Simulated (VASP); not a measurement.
## SnO: single point with PBEsol+D3(BJ)

Crystal: SnO.

```xyz
4
Lattice="3.8020 0.0000 0.0000 0.0000 3.8020 0.0000 0.0000 0.0000 4.8360" Properties=species:S:1:pos:R:3 pbc="T T T"
Sn    0.0000    1.4510    1.3784
Sn    1.9010    0.0000    3.6826
O     0.0000    0.0000    0.0000
O     1.9010    1.9010    0.0000
```

This cell differs from its parent crystal: atom 1 (Sn) moved by (-0.450, +0.225) A along y and z.

```json
{
 "Program": "VASP 6.6.1",
 "Task": "single point",
 "Functional": "PBEsol",
 "Dispersion": "D3(BJ)",
 "Potentials or basis": "VASP PAW PBE potentials, release 64 (Sn_d, O)",
 "Cutoff": "520 eV",
 "k mesh": "12 × 12 × 10",
 "Occupations": "gaussian, width 0.15 eV",
 "Spin": "no spin polarisation",
 "Dipole correction": "no",
 "Further INCAR settings": "ALGO = Normal; EDIFF = 1e-07; NBANDS = 28"
}
```

The pressure is -4.5 GPa. The largest force is 1.982 eV/Å. The band gap on the k mesh is zero (bands 20 and 21 overlap by 0.60 eV) and the dispersion energy per atom is -0.216 eV.

Forces in eV/Å, atoms in the order of the input:
```
Sn   0.000  1.709 -1.005
Sn   0.000 -0.336  1.123
O    0.000 -0.863 -0.636
O    0.000 -0.509  0.518
```

Stress tensor (GPa, compression positive):
```
-4.90  0.00  0.00
 0.00 -1.34  4.48
 0.00  4.48 -7.20
```

Levels at points of the mesh, in eV from the Fermi level:
```csv
k point,band 17,band 18,band 19,band 20,band 21,band 22,band 23,band 24
"(0.00, 0.00, 0.00)",-3.29,-2.32,-2.32,0.19,2.33,3.92,3.99,5.32
"(0.50, 0.00, 0.00)",-4.09,-3.66,-2.88,-2.85,2.85,2.95,5.84,5.96
"(0.00, 0.50, 0.00)",-4.48,-3.56,-3.38,-2.35,3.04,3.39,4.90,6.04
"(0.50, 0.50, 0.00)",-2.60,-2.10,-1.91,-1.63,-0.40,-0.23,3.99,4.05
"(0.00, 0.00, 0.50)",-2.92,-2.46,-2.34,-2.19,2.03,2.32,3.19,3.95
"(0.50, 0.00, 0.50)",-4.17,-3.82,-2.05,-1.50,2.29,2.76,4.85,5.35
"(0.00, 0.50, 0.50)",-4.55,-3.53,-2.12,-1.39,2.32,2.79,4.04,6.02
"(0.50, 0.50, 0.50)",-3.01,-2.93,-2.02,-1.59,1.62,2.05,4.15,4.16
```

Wall time 11 min on 1 thread of Intel(R) Xeon(R) Platinum 8259CL CPU @ 2.50GHz (Skylake/Cascade Lake) (shared host), peak memory 0.71 GiB.

Caveat: the cell differs from its parent crystal (atom 1 (Sn) moved by (-0.450, +0.225) A along y and z); the stress differs along the axes, from -7 to -1 GPa; semilocal functionals underestimate gaps, and a narrow one can read as zero; the PAW data sets were made with another functional, which shifts forces and pressure a little; spin-orbit coupling is left out, which moves the levels of the heavy elements.
